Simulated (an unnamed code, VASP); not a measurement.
## One calculation of Mg, two programs

```xyz
1
Lattice="3.0718 0.0000 0.0000 -1.5359 2.6602 0.0000 0.0000 0.0000 3.1360" Properties=species:S:1:pos:R:3 pbc="T T T"
Mg    1.5359    0.8867    1.5680
```

Alike in both runs: functional PBE; k mesh 6 × 6 × 4; occupations gaussian, width 0.1 eV; no spin polarisation.

The unnamed code relaxed the structure, and its values are those at the end. VASP's run is a single point on that final structure, the one shown.

|  | VASP | unnamed code |
| --- | --- | --- |
| version | VASP 6.6.1 | unnamed code |
| potentials or method | VASP PAW PBE potentials, release 64 (Mg), cutoff 600 eV | scalar-relativistic, plane waves, PAW |
| valence electrons in the cell | 2 | 10 |

```csv
,VASP,unnamed code,unnamed code less VASP
gap on the k mesh at the Fermi level (eV),none,none,-
pressure (GPa),-0.1,-0.1,+0.08
```

A gap of «none» marks a metal or a gap that the smearing closes. With one functional, cell and mesh, what is left measures potentials, basis and numerics. VASP's potentials hold 2 valence electrons a cell and the unnamed code's 10, so a difference there can come from the potentials and not from the codes.

The k mesh is coarse, so the values compare programs but aren't converged.

Run times:

- unnamed code: 4.7 s of wall time on 2 threads of an Intel Xeon Platinum 8375C (Ice Lake), started by `dft run input.yaml --threads 2 --pin off --max-ram 5120MiB --backend cpu --events-out ev --progress --plain --runs-dir out`.

Each run was timed once on a shared host, so it is rough. The unnamed code's time covers its whole relaxation, of 12 steps. The unnamed code was a development build.
